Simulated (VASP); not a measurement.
# Si2Ge (Fm-3m) in VASP: relaxation of cell and atoms with r2SCAN

Aim: the relaxation of cell and atoms of Si2Ge with r2SCAN.

Program: VASP 6.6.1. These are calculated values, not measurements. Logs are shortened: lines on timing, memory, paths and dates and some standing lists are left out, and cuts for length are marked.

**1. The cell of the first run**

Symmetry: Fm-3m, No. 225, cubic system. The conventional cell has a = 6.103 Å, b = 6.103 Å, c = 6.103 Å, α = 90.00°, β = 90.00°, γ = 90.00°. Si (site symmetry -43m) has 4 Ge at 2.64 Å and 6 Si at 3.05 Å within 3.5 Å. Within 3.5 Å of Ge (site symmetry m-3m) lie 8 Si at 2.64 Å.

**2. Relaxation of cell and atoms, r2SCAN**

Input file POSCAR:

```
Si2Ge
1.0
    0.0000000000      3.0512599805      3.0512599805
    3.0512599805      0.0000000000      3.0512599805
    3.0512599805      3.0512599805      0.0000000000
Si Ge
2 1
Direct
    0.2500000000      0.2500000000      0.2500000000
    0.7500000000      0.7500000000      0.7500000000
    0.0000000000      0.0000000000      0.0000000000
```

Input file INCAR.step1:

```
PREC     = Accurate       # precision mode
ENCUT    = 600            # plane-wave cutoff, eV
ISMEAR   = 0              # smearing method
SIGMA    = 0.1            # smearing width, eV
LREAL    = False          # projectors in reciprocal space
LASPH    = True           # aspherical terms in the spheres
NELM     = 60             # most SCF steps
GGA      = PE             # functional
ALGO     = Normal         # electronic algorithm
EDIFF    = 1E-4           # SCF threshold, eV
LWAVE    = True           # write WAVECAR
LCHARG   = False          # write CHGCAR
```

Input file INCAR.step2:

```
PREC     = Accurate       # precision mode
ENCUT    = 600            # plane-wave cutoff, eV
EDIFF    = 1E-7           # SCF threshold, eV
ISMEAR   = 0              # smearing method
SIGMA    = 0.1            # smearing width, eV
LREAL    = False          # projectors in reciprocal space
LASPH    = True           # aspherical terms in the spheres
NELM     = 60             # most SCF steps
ALGO     = Normal         # electronic algorithm
ISIF     = 3              # what is computed and relaxed
LWAVE    = False          # write WAVECAR
LCHARG   = False          # write CHGCAR
METAGGA  = R2SCAN         # meta-GGA
LMIXTAU  = True         
IBRION   = 2              # ionic algorithm
NSW      = 100            # ionic steps
EDIFFG   = -0.01          # ionic threshold
ISTART   = 1
```

Input file KPOINTS:

```
Automatic mesh
0
Gamma
  14 14 14
```

Potentials or basis: VASP PAW PBE potentials, release 64 (Si, Ge_d).

The run is started by

```bash
$ cat potpaw_PBE.64/Si/POTCAR potpaw_PBE.64/Ge_d/POTCAR > POTCAR
$ cp INCAR.step1 INCAR
$ mpirun -np 1 vasp_std > vasp.out
$ cp INCAR.step2 INCAR
$ mpirun -np 1 vasp_std > vasp.out
```

OUTCAR:

```text
PREC = Accurate
   ENCUT = 600
   EDIFF = 1E-7
   ISMEAR = 0
   LREAL = False
   LASPH = True
   NELM = 60
   ISIF = 3
   METAGGA = R2SCAN
   IBRION = 2
   NSW = 100
   EDIFFG = -0.01
   ISTART = 1

 ion  position               nearest neighbor table
   1  0.250  0.250  0.250-   3 2.64   3 2.64   3 2.64   3 2.64   2 3.05   2 3.05   2 3.05   2 3.05
                             2 3.05   2 3.05
   2  0.750  0.750  0.750-   3 2.64   3 2.64   3 2.64   3 2.64   1 3.05   1 3.05   1 3.05   1 3.05
                             1 3.05   1 3.05
   3  0.000  0.000  0.000-   1 2.64   2 2.64   2 2.64   2 2.64   2 2.64   1 2.64   1 2.64   1 2.64

  LATTYP: Found a face centered cubic cell.
 ALAT       =     6.1025199610

  Lattice vectors:

 A1 = (   0.0000000000,   3.0512599805,   3.0512599805)
 A2 = (   3.0512599805,   0.0000000000,   3.0512599805)
 A3 = (   3.0512599805,   3.0512599805,   0.0000000000)

Analysis of symmetry for initial positions (statically):
=====================================================================
 Subroutine PRICEL returns:
 Original cell was already a primitive cell.

 Routine SETGRP: Setting up the symmetry group for a
 face centered cubic supercell.

 Subroutine GETGRP returns: Found 48 space group operations
 (whereof 48 operations were pure point group operations)
 out of a pool of 48 trial point group operations.

The static configuration has the point symmetry O_h .

Analysis of symmetry for dynamics (positions and initial velocities):
=====================================================================
 Subroutine PRICEL returns:
 Original cell was already a primitive cell.

 Routine SETGRP: Setting up the symmetry group for a
 face centered cubic supercell.

 Subroutine GETGRP returns: Found 48 space group operations
 (whereof 48 operations were pure point group operations)
 out of a pool of 48 trial point group operations.

The dynamic configuration has the point symmetry O_h .

 Subroutine INISYM returns: Found 48 space group operations
 (whereof 48 operations are pure point group operations),
 and found     1 'primitive' translations

----------------------------------------------------------------------------------------

                                     Primitive cell

  volume of cell :      56.8156

  direct lattice vectors                    reciprocal lattice vectors
     0.000000000  3.051259980  3.051259980    -0.163866732  0.163866732  0.163866732
     3.051259980  0.000000000  3.051259980     0.163866732 -0.163866732  0.163866732
     3.051259980  3.051259980  0.000000000     0.163866732  0.163866732 -0.163866732

[... 157 lines left out ...]
      1.52563      1.52563      1.52563         0.000000      0.000000     -0.000000
      4.57689      4.57689      4.57689        -0.000000     -0.000000      0.000000
      0.00000      0.00000      0.00000        -0.000000     -0.000000     -0.000000
 -----------------------------------------------------------------------------------
    total drift:                               -0.000000      0.000000      0.000000

  FREE ENERGIE OF THE ION-ELECTRON SYSTEM (eV)
  ---------------------------------------------------
  free  energy   TOTEN  =       -28.9744777006 eV

  energy  without entropy=      -28.9659870769  energy(sigma->0) =      -28.97023239

--------------------------------------- Ionic step        2  -------------------------------------------

 number of electron      22.0000005 magnetization

 Free energy of the ion-electron system (eV)
  ---------------------------------------------------
  ext. energy  EPLUGINS =         0.00000000
  ---------------------------------------------------
  free energy    TOTEN  =       -28.97874127 eV

  energy without entropy =      -28.96999891  energy(sigma->0) =      -28.97437009

 E-fermi :   7.0917     XC(G=0): -11.1289

 val. band max:        7.0675928412   @ k =  -0.4286   0.1429   0.0714
 cond. band min:       7.0945666168   @ k =   0.2143   0.0000   0.0000
 fundamental gap:      0.0269737756
 Fermi energy:         7.0916537834

 k-point     1 :       0.0000    0.0000    0.0000
  band No.  band energies     occupation
      1     -18.4749      2.00000
      2     -18.4749      2.00000
      3     -18.4749      2.00000
      4     -18.4438      2.00000
      5     -18.4438      2.00000
      6      -6.9402      2.00000
      7       4.1881      2.00000
      8       5.3718      2.00000
      9       5.3718      2.00000
     10       5.3718      2.00000
     11       5.5341      2.00000
     12       5.5342      2.00000
     13       5.5342      2.00000
     14       6.0350      2.00000
[... 401 lines left out ...]
      2     -18.4725      2.00000
      3     -18.4722      2.00000
      4     -18.4443      2.00000
      5     -18.4429      2.00000
      6      -6.0669      2.00000
      7       0.5436      2.00000
      8       2.0735      2.00000
      9       3.1140      2.00000
     10       4.3077      2.00000
     11       6.7733      1.99999
     12       7.8823      0.00000
     13       8.0478      0.00000
     14       8.9068      0.00000
     15      11.2360      0.00000

 [... further k-points ...]

------------------------ aborting loop because EDIFF is reached ----------------------------------------

  FORCE on cell =-STRESS in cart. coord.  units (eV):
  Direction    XX          YY          ZZ          XY          YZ          ZX
  --------------------------------------------------------------------------------------
  -------------------------------------------------------------------------------------
  Total        0.0218453      0.0218453      0.0218453     -0.0000000      0.0000000      0.0000000
  in kB        0.6287848      0.6287848      0.6287848     -0.0000000      0.0000000      0.0000000
  external PRESSURE =       0.6287848 kB  Pullay stress =       0.0000000 kB

 VOLUME and BASIS-vectors are now :
 -----------------------------------------------------------------------------
  energy-cutoff  :      600.00
  volume of cell :       55.66
      direct lattice vectors                 reciprocal lattice vectors
    -0.000000000  3.030484812  3.030484812    -0.164990103  0.164990103  0.164990103
     3.030484812  0.000000000  3.030484812     0.164990103 -0.164990103  0.164990103
     3.030484812  3.030484812  0.000000000     0.164990103  0.164990103 -0.164990103

 POSITION                                       TOTAL-FORCE (eV/Angst)
 -----------------------------------------------------------------------------------
      1.51524      1.51524      1.51524         0.000000      0.000000     -0.000000
      4.54573      4.54573      4.54573        -0.000000     -0.000000      0.000000
      3.03048      6.06097      3.03048         0.000000     -0.000000     -0.000000
 -----------------------------------------------------------------------------------
    total drift:                                0.000000      0.000000      0.000000

  FREE ENERGIE OF THE ION-ELECTRON SYSTEM (eV)
  ---------------------------------------------------
  free  energy   TOTEN  =       -28.9787412688 eV

  energy  without entropy=      -28.9699989128  energy(sigma->0) =      -28.97437009

 reached required accuracy - stopping structural energy minimisation
```

OUTCAR.step1:

```text
PREC = Accurate
   ENCUT = 600
   ISMEAR = 0
   LREAL = False
   LASPH = True
[... 658 lines left out ...]
      1.52563      1.52563      1.52563         0.000000     -0.000000     -0.000000
      4.57689      4.57689      4.57689        -0.000000      0.000000      0.000000
      0.00000      0.00000      0.00000         0.000000      0.000000      0.000000
 -----------------------------------------------------------------------------------
    total drift:                               -0.000000      0.000000      0.000000

  FREE ENERGIE OF THE ION-ELECTRON SYSTEM (eV)
  ---------------------------------------------------
  free  energy   TOTEN  =       -13.4185197251 eV

  energy  without entropy=      -13.4094113008  energy(sigma->0) =      -13.41396551
```

It took 25 min on 1 thread of AMD EPYC 7R43 (Zen 3), shared host; peak memory 0.28 GiB.

What came out:

- Free energy: -28.9787 eV
- Relaxed volume: 18.55 Å³/atom
- Relaxed cell: a = 4.286 Å, b = 4.286 Å, c = 4.286 Å, α = 60.00°, β = 60.00°, γ = 60.00°
- Space group after relaxing (to 0.1 Å): Fm-3m (No. 225)
- Energy gained by relaxing: 1.4 meV/atom
- Ionic steps: 2
- Pressure after relaxing: 0.1 GPa
- Band gap on the k mesh: zero (bands 11 and 12 overlap by 2.61 eV)

The path:
```
step  energy change (eV)  largest force (eV/Å)  pressure (GPa)  volume (Å³)
   1              0.0000                0.0000           -1.19        56.82
   2             -0.0043                0.0000            0.06        55.66
```

Final structure:
```
Si Ge
1.0
     0.00000    3.03048    3.03048
     3.03048    0.00000    3.03048
     3.03048    3.03048    0.00000
Si Ge
2 1
Cartesian
  1.5152 1.5152 1.5152
  4.5457 4.5457 4.5457
  3.0305 6.0610 3.0305
```

Caveat: the PAW data sets were made with another functional, which shifts forces and pressure a little.

The gap in the log of VASP goes by the Fermi energy; the results here count the filled bands.